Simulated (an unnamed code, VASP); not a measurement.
**Te: VASP beside the unnamed code**

```
CELL_PARAMETERS angstrom
3.70480 -2.09012 0.00000
3.70480 2.09012 0.00000
0.00000 0.00000 8.50978
ATOMIC_POSITIONS crystal
Te 0.75000 0.25000 0.12500
Te 0.75000 0.25000 0.62500
Te 0.25000 0.75000 0.87500
Te 0.25000 0.75000 0.37500
```

Alike in both runs: functional PBE; dispersion D3(BJ); k mesh 12 × 12 × 6; occupations gaussian, width 0.1 eV; no spin polarisation.

The unnamed code relaxed the structure, and its values are those at the end. VASP's run is a single point on that final structure, the one shown.

|  | VASP | unnamed code |
| --- | --- | --- |
| version | VASP 6.6.1 | unnamed code |
| potentials or method | VASP PAW PBE potentials, release 64 (Te) | scalar-relativistic, plane waves, PAW |
| plane-wave cutoff (eV) | 520 | 420 |
| valence electrons in the cell | 24 | 64 |

```csv
,VASP,unnamed code,unnamed code less VASP
gap on the k mesh at the Fermi level (eV),none,none,-
pressure (GPa),0.0,0.0,+0.04
```

A gap of «none» marks a metal or a gap that the smearing closes. VASP's potentials hold 24 valence electrons a cell and the unnamed code's 64, so a difference there can come from the potentials and not from the codes.

Spin-orbit coupling is off throughout.

Time and hardware:

|  | VASP | unnamed code |
| --- | --- | --- |
| wall time | not given | 8.7 min |
| run on | 1 core | 1 thread |
| processor | Intel Xeon 8259CL | Intel Xeon Platinum 8259CL (Skylake/Cascade Lake) |
| launch command | `mpirun -np 1 vasp_std > vasp.out` | `dft run input.yaml --threads 1 --pin off --max-ram 2560MiB --backend cpu --events-out ev --progress --plain --runs-dir out` |

Each time is that of a single run on a shared host, so it is rough. The unnamed code's time covers its whole relaxation, of 9 steps. The unnamed code was a development build. These times show the scale of the cost.
